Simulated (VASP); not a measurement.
# ZrO2 (Fm-3m) in VASP: notebook

The runs below take ZrO2 through relaxation of cell and atoms, single point, with PBE+D3(BJ), PBE+D4, r2SCAN, PBE.

All numbers are computed with VASP 6.6.1; they aren't measurements. Logs are shortened: lines on timing, memory, paths and dates and some standing lists are left out, and cuts for length are marked.

## 1. The cell of the first run

It takes space group Fm-3m (No. 225, cubic). The conventional cell has a = 5.090 Å, b = 5.090 Å, c = 5.090 Å, α = 90.00°, β = 90.00°, γ = 90.00°. Zr (site symmetry m-3m) has 8 O at 2.20 Å within 2.9 Å. Within 2.9 Å of O (site symmetry -43m) lie 4 Zr at 2.20 Å and 6 O at 2.55 Å.

## 2. Relaxation of cell and atoms, PBE+D3(BJ)

Contents of INCAR:

```
SYSTEM = ZrO2
ALGO     = Normal         ! electronic algorithm
EDIFF    = 1E-7           ! SCF threshold, eV
EDIFFG   = -0.01          ! ionic threshold
ENCUT    = 600            ! plane-wave cutoff, eV
GGA      = PE             ! functional
GGA_COMPAT= .FALSE.      
IBRION   = 2              ! ionic algorithm
ISIF     = 3              ! what is computed and relaxed
ISMEAR   = -1             ! smearing method
IVDW     = 12             ! dispersion correction
LASPH    = .TRUE.         ! aspherical terms in the spheres
LCHARG   = .FALSE.        ! write CHGCAR
LREAL    = .FALSE.        ! projectors in reciprocal space
LWAVE    = .FALSE.        ! write WAVECAR
NELM     = 120            ! most SCF steps
NELMIN   = 4            
NSW      = 60             ! ionic steps
PREC     = Accurate       ! precision mode
SIGMA    = 0.05           ! smearing width, eV
```

Contents of KPOINTS:

```
k-points
0
G
  9 9 9
  0 0 0
```

Contents of POSCAR:

```
ZrO2
1.0
    0.0000000000      2.5450727058      2.5450727058
    2.5450727058      0.0000000000      2.5450727058
    2.5450727058      2.5450727058      0.0000000000
Zr O
1 2
Direct
    0.0000000000      0.0000000000      0.0000000000
    0.7500000000      0.7500000000      0.7500000000
    0.2500000000      0.2500000000      0.2500000000
```

Potentials or basis: VASP PAW PBE potentials, release 64 (Zr_sv, O).

Started as:

```console
> cat potpaw_PBE.64/Zr_sv/POTCAR potpaw_PBE.64/O/POTCAR > POTCAR
> mpirun -np 1 vasp_std > vasp.out
```

OUTCAR:

```text
SYSTEM = ZrO2
   EDIFF = 1E-7
   EDIFFG = -0.01
   ENCUT = 600
   GGA = PE
   IBRION = 2
   ISIF = 3
   ISMEAR = -1
   IVDW = 12
   LASPH = .TRUE.
   LREAL = .FALSE.
   NELM = 120
   NELMIN = 4
   NSW = 60
   PREC = Accurate
 IVDW          = 12

 ion  position               nearest neighbor table
   1  0.000  0.000  0.000-   2 2.20   2 2.20   2 2.20   2 2.20   3 2.20   3 2.20   3 2.20   3 2.20

   2  0.750  0.750  0.750-   1 2.20   1 2.20   1 2.20   1 2.20
   3  0.250  0.250  0.250-   1 2.20   1 2.20   1 2.20   1 2.20

  LATTYP: Found a face centered cubic cell.
 ALAT       =     5.0901454116

  Lattice vectors:

 A1 = (   0.0000000000,   2.5450727058,   2.5450727058)
 A2 = (   2.5450727058,   0.0000000000,   2.5450727058)
 A3 = (   2.5450727058,   2.5450727058,   0.0000000000)

Analysis of symmetry for initial positions (statically):
=====================================================================
 Subroutine PRICEL returns:
 Original cell was already a primitive cell.

 Routine SETGRP: Setting up the symmetry group for a
 face centered cubic supercell.

 Subroutine GETGRP returns: Found 48 space group operations
 (whereof 48 operations were pure point group operations)
 out of a pool of 48 trial point group operations.

The static configuration has the point symmetry O_h .

Analysis of symmetry for dynamics (positions and initial velocities):
=====================================================================
 Subroutine PRICEL returns:
 Original cell was already a primitive cell.

 Routine SETGRP: Setting up the symmetry group for a
 face centered cubic supercell.

 Subroutine GETGRP returns: Found 48 space group operations
 (whereof 48 operations were pure point group operations)
 out of a pool of 48 trial point group operations.

The dynamic configuration has the point symmetry O_h .

 Subroutine INISYM returns: Found 48 space group operations
 (whereof 48 operations are pure point group operations),
 and found     1 'primitive' translations

----------------------------------------------------------------------------------------

                                     Primitive cell

  volume of cell :      32.9709

  direct lattice vectors                    reciprocal lattice vectors
     0.000000000  2.545072706  2.545072706    -0.196458042  0.196458042  0.196458042
     2.545072706  0.000000000  2.545072706     0.196458042 -0.196458042  0.196458042
     2.545072706  2.545072706  0.000000000     0.196458042  0.196458042 -0.196458042

  length of vectors
     3.599276338  3.599276338  3.599276338     0.340275310  0.340275310  0.340275310

  position of ions in fractional coordinates (direct lattice)
     0.000000000  0.000000000  0.000000000
     0.750000000  0.750000000  0.750000000
     0.250000000  0.250000000  0.250000000

  ion indices of the primitive-cell ions
   primitive index   ion index
                 1           1
                 2           2
                 3           3

----------------------------------------------------------------------------------------

 KPOINTS: k-points

Automatic generation of k-mesh.
 Grid dimensions read from file:
 generate k-points for:    9    9    9

 Generating k-lattice:

  Cartesian coordinates                     Fractional coordinates (reciprocal lattice)
    -0.021828671  0.021828671  0.021828671     0.111111111  0.000000000  0.000000000
     0.021828671 -0.021828671  0.021828671     0.000000000  0.111111111  0.000000000
     0.021828671  0.021828671 -0.021828671     0.000000000  0.000000000  0.111111111

  Length of vectors
     0.037808368  0.037808368  0.037808368

  Shift w.r.t. Gamma in fractional coordinates (k-lattice)
     0.000000000  0.000000000  0.000000000

 Subroutine IBZKPT returns following result:
 ===========================================

 Found     35 irreducible k-points:

 Following reciprocal coordinates:
            Coordinates               Weight
  0.000000  0.000000  0.000000      1.000000
  0.111111  0.000000  0.000000      8.000000
  0.222222  0.000000  0.000000      8.000000
  0.333333  0.000000  0.000000      8.000000
  0.444444  0.000000  0.000000      8.000000
  0.111111  0.111111  0.000000      6.000000
[... 16 lines left out ...]
 -0.333333  0.333333  0.000000     12.000000
  0.444444  0.444444  0.000000      6.000000
 [... further k-points ...]
   k-points           NKPTS =     35   k-points in BZ     NKDIM =     35   number of bands    NBANDS=     16
   number of dos      NEDOS =    301   number of ions     NIONS =      3
   total plane-waves  NPLWV =  27000
   dimension x,y,z NGX =    30 NGY =   30 NGZ =   30
   dimension x,y,z NGXF=    60 NGYF=   60 NGZF=   60
   ions per type =               1   2
   NGX,Y,Z   is equivalent  to a cutoff of  13.86, 13.86, 13.86 a.u.
   NGXF,Y,Z  is equivalent  to a cutoff of  27.71, 27.71, 27.71 a.u.
 SYSTEM =  ZrO2
   PREC   = accura    normal or accurate (medium, high low for compatibility)
[... 52 lines left out ...]
  ---------------------------------------------------
  ext. energy  EPLUGINS =         0.00000000
  ---------------------------------------------------
  free energy    TOTEN  =       -28.56593860 eV

  energy without entropy =      -28.56593860  energy(sigma->0) =      -28.56593860

------------------------ aborting loop because EDIFF is reached ----------------------------------------

 Edisp (eV)   -0.80095

 E8    (eV) :    -0.3423

  FORCE on cell =-STRESS in cart. coord.  units (eV):
  Direction    XX          YY          ZZ          XY          YZ          ZX
  --------------------------------------------------------------------------------------
  -------------------------------------------------------------------------------------
  Total      -0.05844    -0.05844    -0.05844     0.00000     0.00000    -0.00000
  in kB      -2.83995    -2.83995    -2.83995     0.00000     0.00000    -0.00000
  external pressure =       -2.84 kB  Pullay stress =        0.00 kB

 VOLUME and BASIS-vectors are now :
 -----------------------------------------------------------------------------
  energy-cutoff  :      600.00
  volume of cell :       32.97
      direct lattice vectors                 reciprocal lattice vectors
     0.000000000  2.545072706  2.545072706    -0.196458042  0.196458042  0.196458042
     2.545072706  0.000000000  2.545072706     0.196458042 -0.196458042  0.196458042
     2.545072706  2.545072706  0.000000000     0.196458042  0.196458042 -0.196458042
[... 42 lines left out ...]
 POSITION                                       TOTAL-FORCE (eV/Angst)
 -----------------------------------------------------------------------------------
      0.00000      2.54268      2.54268         0.000000     -0.000000     -0.000000
      3.81402      3.81402      3.81402        -0.000000     -0.000000     -0.000000
      1.27134      1.27134      1.27134         0.000000      0.000000      0.000000
 -----------------------------------------------------------------------------------
    total drift:                                0.000000      0.000000      0.000000

  FREE ENERGIE OF THE ION-ELECTRON SYSTEM (eV)
  ---------------------------------------------------
  free  energy   TOTEN  =       -29.3668564430 eV

  energy  without entropy=      -29.3668564430  energy(sigma->0) =      -29.36685644

--------------------------------------- Ionic step        3  -------------------------------------------

 number of electron      23.9999995 magnetization

 Free energy of the ion-electron system (eV)
  ---------------------------------------------------
  ext. energy  EPLUGINS =         0.00000000
  ---------------------------------------------------
  free energy    TOTEN  =       -28.56499106 eV

  energy without entropy =      -28.56499106  energy(sigma->0) =      -28.56499106

 E-fermi :   8.3218     XC(G=0): -11.7884

 val. band max:        7.1834423850   @ k =  -0.4444   0.4444   0.0000
 cond. band min:      10.5909889912   @ k =   0.0000   0.0000   0.0000
 fundamental gap:      3.4075466061
 Fermi energy:         8.3218021848

 k-point     1 :       0.0000    0.0000    0.0000
  band No.  band energies     occupation
      1     -40.8486      2.00000
      2     -18.6690      2.00000
      3     -18.6690      2.00000
      4     -18.6690      2.00000
      5     -10.9672      2.00000
      6      -8.4064      2.00000
[... 8 lines left out ...]
     15      13.8229      0.00000
     16      16.6139      0.00000
[... 419 lines left out ...]
 k-point    24 :       0.4444    0.4444    0.0000
  band No.  band energies     occupation
      1     -40.7879      2.00000
      2     -19.3910      2.00000
      3     -18.8387      2.00000
      4     -18.8387      2.00000
      5      -9.5912      2.00000
      6      -8.9158      2.00000
[... 8 lines left out ...]
     15      13.2854      0.00000
     16      14.5413      0.00000

 [... further k-points ...]

------------------------ aborting loop because EDIFF is reached ----------------------------------------

 Edisp (eV)   -0.80193

 E8    (eV) :    -0.3427

  FORCE on cell =-STRESS in cart. coord.  units (eV):
  Direction    XX          YY          ZZ          XY          YZ          ZX
  --------------------------------------------------------------------------------------
  -------------------------------------------------------------------------------------
  Total       0.00117     0.00117     0.00117     0.00000     0.00000    -0.00000
  in kB       0.05678     0.05678     0.05678     0.00000     0.00000    -0.00000
  external pressure =        0.06 kB  Pullay stress =        0.00 kB

 VOLUME and BASIS-vectors are now :
 -----------------------------------------------------------------------------
  energy-cutoff  :      600.00
  volume of cell :       32.93
      direct lattice vectors                 reciprocal lattice vectors
     0.000000000  2.544076017  2.544076017    -0.196535008  0.196535008  0.196535008
     2.544076017  0.000000000  2.544076017     0.196535008 -0.196535008  0.196535008
     2.544076017  2.544076017 -0.000000000     0.196535008  0.196535008 -0.196535008

 POSITION                                       TOTAL-FORCE (eV/Angst)
 -----------------------------------------------------------------------------------
      0.00000      0.00000      0.00000         0.000000     -0.000000      0.000000
      3.81611      3.81611      3.81611         0.000000      0.000000     -0.000000
      1.27204      1.27204      1.27204        -0.000000     -0.000000      0.000000
 -----------------------------------------------------------------------------------
    total drift:                                0.000000     -0.000000      0.000000

  FREE ENERGIE OF THE ION-ELECTRON SYSTEM (eV)
  ---------------------------------------------------
  free  energy   TOTEN  =       -29.3669249451 eV

  energy  without entropy=      -29.3669249450  energy(sigma->0) =      -29.36692495

 reached required accuracy - stopping structural energy minimisation
```

Run time: 59 s. Hardware: 1 thread of Intel Xeon 8259CL, shared host; peak memory 0.2 GiB.

What came out:

* Free energy: -29.3669 eV
* Relaxed volume: 10.98 Å³/atom
* Relaxed cell: a = 3.598 Å, b = 3.598 Å, c = 3.598 Å, α = 60.00°, β = 60.00°, γ = 60.00°
* Space group after relaxing (to 0.1 Å): Fm-3m (No. 225)
* Energy gained by relaxing: 0.0 meV/atom
* Ionic steps: 3
* Pressure after relaxing: 0.0 GPa
* Band gap on the k mesh: 3.41 eV (least direct gap 3.89 eV)
* Dispersion energy per atom: -0.267 eV

Final structure:
```
CELL_PARAMETERS angstrom
0.00000 2.54408 2.54408
2.54408 0.00000 2.54408
2.54408 2.54408 0.00000
ATOMIC_POSITIONS crystal
Zr 0.00000 0.00000 0.00000
O 0.75000 0.75000 0.75000
O 0.25000 0.25000 0.25000
```

Levels at points of the mesh, in eV from the valence-band top:
```
           k point  band 8  band 9  band 10  band 11  band 12  band 13  band 14  band 15  band 16
(0.00, 0.00, 0.00)   -5.19   -5.19    -0.48    -0.48    -0.48     3.41     3.41     6.64     9.43
```

Caveat: an odd mesh through Γ misses points on the zone boundary, where band edges can lie.

## 3. Relaxation of cell and atoms, PBE+D4

Contents of INCAR:

```
SYSTEM = ZrO2
PREC     = Accurate       ! precision mode
ENCUT    = 600            ! plane-wave cutoff, eV
EDIFF    = 1E-7           ! SCF threshold, eV
ISMEAR   = -1             ! smearing method
SIGMA    = 0.05           ! smearing width, eV
LREAL    = .FALSE.        ! projectors in reciprocal space
LASPH    = .TRUE.         ! aspherical terms in the spheres
NELM     = 120            ! most SCF steps
ALGO     = Normal         ! electronic algorithm
ISIF     = 3              ! what is computed and relaxed
LWAVE    = .FALSE.        ! write WAVECAR
LCHARG   = .FALSE.        ! write CHGCAR
GGA      = PE             ! functional
IVDW     = 13             ! dispersion correction
IBRION   = 2              ! ionic algorithm
NSW      = 60             ! ionic steps
EDIFFG   = -0.01          ! ionic threshold
GGA_COMPAT= .FALSE.      
NELMIN   = 4
```

Contents of KPOINTS:

```
Automatic mesh
0
G
  9 9 9
  0 0 0
```

POSCAR is that of step 2.

Potentials or basis: VASP PAW PBE potentials, release 64 (Zr_sv, O).

Started as:

```console
> cat potpaw_PBE.64/Zr_sv/POTCAR potpaw_PBE.64/O/POTCAR > POTCAR
> mpirun -np 1 vasp_std > vasp.out
```

Run time: 29 s. Hardware: 1 thread of Intel Xeon 8259CL, shared host; peak memory 0.18 GiB.

Results (log left out):

```yaml
Free_energy: -29.1939 eV
Pressure_after_relaxing: 0.0 GPa
Band_gap_on_the_k_mesh: 3.40 eV (least direct gap 3.88 eV)
Dispersion_energy_per_atom: -0.209 eV
```

Final structure:
```xyz
3
Lattice="0.0000 2.5451 2.5451 2.5451 0.0000 2.5451 2.5451 2.5451 0.0000" Properties=species:S:1:pos:R:3 pbc="T T T"
Zr    0.0000    0.0000    0.0000
O     3.8176    3.8176    3.8176
O     1.2725    1.2725    1.2725
```

Levels at points of the mesh, in eV from the valence-band top:
| k point | band 9 | band 10 | band 11 | band 12 | band 13 | band 14 | band 15 | band 16 |
| --- | --- | --- | --- | --- | --- | --- | --- | --- |
| (0.00, 0.00, 0.00) | -5.18 | -0.48 | -0.48 | -0.48 | 3.40 | 3.40 | 6.63 | 9.42 |

Caveat: the relaxation stopped at its first step, so nothing moved; an odd mesh through Γ misses points on the zone boundary, where band edges can lie.

## 4. Single point, r2SCAN, non-collinear spin, zero start, spin-orbit coupling

POSCAR is that of step 3.

Contents of INCAR.step1:

```
SYSTEM = ZrO2
PREC     = Accurate       ! precision mode
ENCUT    = 660            ! plane-wave cutoff, eV
ISMEAR   = -1             ! smearing method
SIGMA    = 0.05           ! smearing width, eV
LREAL    = .False.        ! projectors in reciprocal space
LASPH    = .True.         ! aspherical terms in the spheres
NELM     = 200            ! most SCF steps
MAGMOM   = 0 0 0 0 0 0 0 0 0 ! initial moments
LSORBIT  = .True.         ! spin-orbit coupling
GGA_COMPAT= .False.      
LMAXMIX  = 4              ! l up to which the mixer works
NBANDS   = 37             ! bands
GGA      = PE             ! functional
ALGO     = Normal         ! electronic algorithm
EDIFF    = 1E-5           ! SCF threshold, eV
LWAVE    = .True.         ! write WAVECAR
LCHARG   = .False.        ! write CHGCAR
```

Contents of INCAR.step2:

```
SYSTEM = ZrO2
PREC     = Accurate       ! precision mode
ENCUT    = 660            ! plane-wave cutoff, eV
EDIFF    = 1E-6           ! SCF threshold, eV
ISMEAR   = -1             ! smearing method
SIGMA    = 0.05           ! smearing width, eV
LREAL    = .False.        ! projectors in reciprocal space
LASPH    = .True.         ! aspherical terms in the spheres
NELM     = 200            ! most SCF steps
ALGO     = Normal         ! electronic algorithm
ISIF     = 2              ! what is computed and relaxed
LWAVE    = .False.        ! write WAVECAR
LCHARG   = .False.        ! write CHGCAR
MAGMOM   = 0 0 0 0 0 0 0 0 0 ! initial moments
LORBIT   = 11             ! projections on sites
LSORBIT  = .True.         ! spin-orbit coupling
GGA_COMPAT= .False.      
LORBMOM  = .True.       
LMAXMIX  = 4              ! l up to which the mixer works
METAGGA  = R2SCAN         ! meta-GGA
LMIXTAU  = .True.       
NBANDS   = 37             ! bands
ISTART   = 1
```

Contents of KPOINTS:

```
regular mesh
0
Gamma
  7 7 7
  0 0 0
```

Started as:

```console
> cat potpaw_PBE.64/Zr_sv/POTCAR potpaw_PBE.64/O/POTCAR > POTCAR
> cp INCAR.step1 INCAR
> mpirun -np 1 vasp_ncl > vasp.out
> cp INCAR.step2 INCAR
> mpirun -np 1 vasp_ncl > vasp.out
```

Run time: 5.9 min. Hardware: 1 thread of Intel Xeon 8259CL, shared host; peak memory 0.35 GiB.

It converged, with:

```yaml
Free_energy: -45.9293 eV
Pressure: -0.1 GPa
Net_moment: 0.00 μB per cell
Valence_electrons_inside_the_program's_atomic_spheres: Zr 9.45; O 5.14
```

Moments on the atoms (μB; x, y, z):
```
Zr  0.00 0.00 0.00
O   0.00 0.00 0.00
O   0.00 0.00 0.00
```

Caveat: the PAW data sets were made with another functional, which shifts forces and pressure a little.

## 5. Single point, PBE

Contents of INCAR:

```
SYSTEM = ZrO2
ALGO = Normal
EDIFF = 1E-6
ENCUT = 600
GGA = PE
GGA_COMPAT = .FALSE.
ISIF = 2
ISMEAR = 0
LASPH = .TRUE.
LCHARG = .FALSE.
LREAL = .FALSE.
LWAVE = .FALSE.
NBANDS = 19
NELM = 120
PREC = Accurate
SIGMA = 0.01
```

Contents of KPOINTS:

```
k-points
0
G
  6 6 6
  0 0 0
```

POSCAR is that of step 4.

Started as:

```console
> cat potpaw_PBE.64/Zr_sv/POTCAR potpaw_PBE.64/O/POTCAR > POTCAR
> mpirun -np 1 vasp_std > vasp.out
```

Wall time 38 s (1 thread of AMD EPYC 7R43 (Zen 3), shared host); peak memory 0.13 GiB.

It converged, with:

```
Free energy            : -28.5659 eV
Pressure               : 3.8 GPa
Band gap on the k mesh : 3.35 eV (least direct gap 3.80 eV)
```

Levels at points of the mesh, in eV from the valence-band top:
```tsv
k point	band 10	band 11	band 12	band 13	band 14	band 15
(0.00, 0.00, 0.00)	-0.53	-0.53	-0.53	3.35	3.35	6.58
(0.50, 0.00, 0.00)	-2.47	-1.64	-1.64	3.99	3.99	6.09
(0.50, 0.50, 0.00)	-1.51	-1.51	0.00	3.80	4.74	5.83
```

Caveat: the cell stands under pressure.

## 6. The runs side by side

```tsv
task	level	spin	cell	k mesh	cutoff (eV)	smearing	gap on the mesh (eV)	pressure (GPa)
relaxation of cell and atoms	PBE+D3(BJ)	off	relaxed	9 × 9 × 9	600	fermi-dirac 0.05 eV	3.41	0.0
relaxation of cell and atoms	PBE+D4	off	relaxed	9 × 9 × 9	600	fermi-dirac 0.05 eV	3.40	0.0
single point	r2SCAN	non-collinear, zero start, SOC	as given	7 × 7 × 7	660	fermi-dirac 0.05 eV	-	-0.1
single point	PBE	off	as given	6 × 6 × 6	600	gaussian 0.01 eV	3.35	3.8
```

Alike in all rows: potentials or basis VASP PAW PBE potentials, release 64 (Zr_sv, O).

Caveats: an odd mesh through Γ misses points on the zone boundary, where band edges can lie (at least some runs); the relaxation stopped at its first step, so nothing moved (at least some runs); the PAW data sets were made with another functional, which shifts forces and pressure a little (at least some runs); the cell stands under pressure (at least some runs).

Absolute energies hang on the potentials; compare differences alone.
